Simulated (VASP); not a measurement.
**CuO: single point with PBE**

The system is CuO.

```xyz
4
Lattice="2.0821 -2.0879 0.0000 2.0821 2.0879 0.0000 0.0000 0.0000 5.1513" Properties=species:S:1:pos:R:3 pbc="T T T"
Cu    1.1471    1.1500    0.0000
Cu    1.1471   -0.9379    2.5756
O     2.0821    0.0000    1.2878
O     2.0821    0.0000    3.8634
```

This cell differs from its parent crystal: all Cu atoms moved +0.150 Å, as atom 1 along Cartesian [1 1 0].

- Program: VASP 6.6.1
- Task: single point
- Functional: PBE
- Potentials or basis: VASP PAW PBE potentials, release 64 (Cu, O)
- Cutoff: 520 eV
- k mesh: 16 × 16 × 10
- Occupations: gaussian, width 0.15 eV
- Spin: no spin polarisation

* Pressure: 2.3 GPa
* Largest force: 2.152 eV/Å
* Band gap on the k mesh: zero (bands 17 and 18 overlap by 1.03 eV)

Forces on the atoms (eV/Å):
```
Cu  -0.448 -0.450  0.000
Cu  -1.520 -1.523  0.000
O    0.984  0.987 -0.390
O    0.984  0.987  0.390
```

Stress tensor (GPa, compression positive):
```
1.50 1.10 0.00
1.10 1.48 0.00
0.00 0.00 4.02
```

Levels at points of the mesh, in eV from the Fermi level:
| k point | band 13 | band 14 | band 15 | band 16 | band 17 | band 18 | band 19 | band 20 | band 21 | band 22 |
| --- | --- | --- | --- | --- | --- | --- | --- | --- | --- | --- |
| (0.00, 0.00, 0.00) | -2.29 | -2.17 | -1.87 | -1.79 | 0.58 | 0.68 | 1.38 | 6.20 | 7.20 | 12.88 |
| (0.50, 0.00, 0.00) | -2.20 | -1.79 | -1.63 | -1.19 | -0.13 | 0.76 | 3.79 | 5.84 | 6.40 | 10.90 |
| (0.00, 0.50, 0.00) | -2.25 | -1.79 | -1.52 | -1.41 | 0.29 | 0.49 | 3.79 | 5.80 | 6.49 | 10.95 |
| (0.50, 0.50, 0.00) | -2.33 | -2.27 | -1.61 | -1.20 | -1.18 | 1.17 | 2.25 | 7.22 | 9.67 | 9.85 |
| (0.00, 0.00, 0.50) | -2.25 | -2.18 | -1.45 | -1.23 | 0.11 | 0.13 | 3.41 | 3.42 | 11.61 | 11.72 |
| (0.50, 0.00, 0.50) | -2.27 | -1.99 | -1.98 | -1.83 | -0.19 | 0.58 | 4.40 | 5.84 | 8.34 | 8.49 |
| (0.00, 0.50, 0.50) | -2.35 | -2.19 | -1.91 | -1.76 | -0.14 | 0.65 | 4.41 | 5.81 | 8.35 | 8.65 |
| (0.50, 0.50, 0.50) | -1.81 | -1.79 | -1.43 | -1.35 | -0.47 | -0.45 | 4.05 | 4.07 | 10.24 | 10.37 |

It took 20 min on 1 thread of Oxide Virtual Turin-like Processor, on a shared host, peak memory 0.71 GiB.

Caveat: the cell differs from its parent crystal (all Cu atoms moved +0.150 Å, as atom 1 along Cartesian [1 1 0]); semilocal functionals often make such compounds metallic where correlation or magnetic order opens a gap, which also shifts bond lengths; forces of over 1 eV/Å act on the atoms, so gaps and moduli don't describe the material at rest.
